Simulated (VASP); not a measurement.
Input of a VASP 6.6.1 run:

File INCAR:

```
PREC = Accurate
ENCUT = 520
EDIFF = 1E-6
ISMEAR = 0
SIGMA = 0.1
LREAL = F
LASPH = T
NELM = 100
ALGO = Normal
ISIF = 2
LWAVE = F
LCHARG = F
GGA = CA
NBANDS = 18
```

File KPOINTS:

```
regular mesh
0
Gamma
  12 12 12
```

File POSCAR:

```
BiSe
1.0
    0.0000000000      3.0080037933      3.0080037933
    3.0080037933      0.0000000000      3.0080037933
    3.0080037933      3.0080037933      0.0000000000
Bi Se
1 1
Direct
    0.0000000000      0.0000000000      0.0000000000
    0.5000000000      0.5000000000      0.5000000000
```

Potentials or basis: VASP PAW LDA potentials, release 64 (Bi_d, Se).

Run with:

```console
$ cat potpaw_LDA.64/Bi_d/POTCAR potpaw_LDA.64/Se/POTCAR > POTCAR
$ mpirun -np 1 vasp_std > vasp.out
```

Q: Predict the band gap on the k mesh.

A: Zero (an odd number of electrons rules out a gap without spin polarisation).

Q: Predict the pressure.

A: 0.1 GPa.

Caveat: spin-orbit coupling is left out, which moves the levels of the heavy elements.

The LDA single point behind this (2 atoms in its input) took 28 s on one MPI rank of AMD EPYC 9R45 (Zen 5). The host was shared, so the time is rough.
